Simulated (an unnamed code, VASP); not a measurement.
# Two plane-wave programs on BN

Contents of INCAR:

```
SYSTEM = BN
ALGO = Normal ; DIPOL = 0.5 0.5 0.500
EDIFF = 1E-6 ; ENCUT = 520
GGA = PE ; GGA_COMPAT = .False.
IDIPOL = 3 ; ISIF = 2
ISMEAR = 0 ; LASPH = .True.
LCHARG = .False. ; LDIPOL = .True.
LREAL = .False. ; LWAVE = .False.
NBANDS = 11 ; NELM = 120
NELMDL = -8 ; PREC = Accurate
SIGMA = 0.02
```

Contents of KPOINTS:

```
k-points
0
Gamma
  12 12 1
  0 0 0
```

Contents of POSCAR:

```
BN
1.0
    2.4690000000      0.0000000000      0.0000000000
   -1.2345000000      2.1382167219      0.0000000000
    0.0000000000      0.0000000000     28.0000000000
B N
1 1
Direct
    0.3333333333      0.6666666667      0.5000000000
    0.6666666667      0.3333333333      0.5000000000
```

Input for the unnamed code:

```yaml
crystal:
  lattice:
    - [2.469, 0.0, 0.0]
    - [-1.2345, 2.1382167219, 0.0]
    - [0.0, 0.0, 28.0]
  atoms:
    - { symbol: B, position: [0.3333333333, 0.6666666667, 0.5] }
    - { symbol: "N", position: [0.6666666667, 0.3333333333, 0.5] }
  periodic: [true, true, false]
basis:
  ecutwfc: 420
kpoints:
  mp_grid: { grid: [12, 12, 1] }
hamiltonian:
  xc: pbe
scf:
  occupations: { method: gaussian, width: 0.02 }
output:
  forces: true
  stress: true
  eigenvalues: true
```

Alike in both runs: task single point; functional PBE; k mesh 12 × 12 × 1; occupations gaussian, width 0.02 eV; no spin polarisation.

|  | VASP | unnamed code |
| --- | --- | --- |
| version | VASP 6.6.1 | unnamed code |
| potentials or method | VASP PAW PBE potentials, release 64 (B, N) | scalar-relativistic, plane waves, PAW |
| plane-wave cutoff (eV) | 520 | 420 |
| valence electrons in the cell | 8 | 8 |

```csv
,VASP,unnamed code,unnamed code less VASP
gap on the k mesh at the Fermi level (eV),4.64,4.64,+0.002
least direct gap on the mesh (eV),4.80,4.80,+0.003
```

With one functional, cell and mesh, what is left measures potentials, basis and numerics.

How long it took:

- unnamed code: 1.5 s of wall time on 1 thread of an AMD EPYC 9R45 (Zen 5), started by `dft run input.yaml --threads 1 --pin off --max-ram 3072MiB --backend cpu --events-out ev --progress --plain --runs-dir out`.

Each run was timed once on a host shared with other jobs, which can slow it. A run may also have computed things that aren't shown. The unnamed code was a development build.
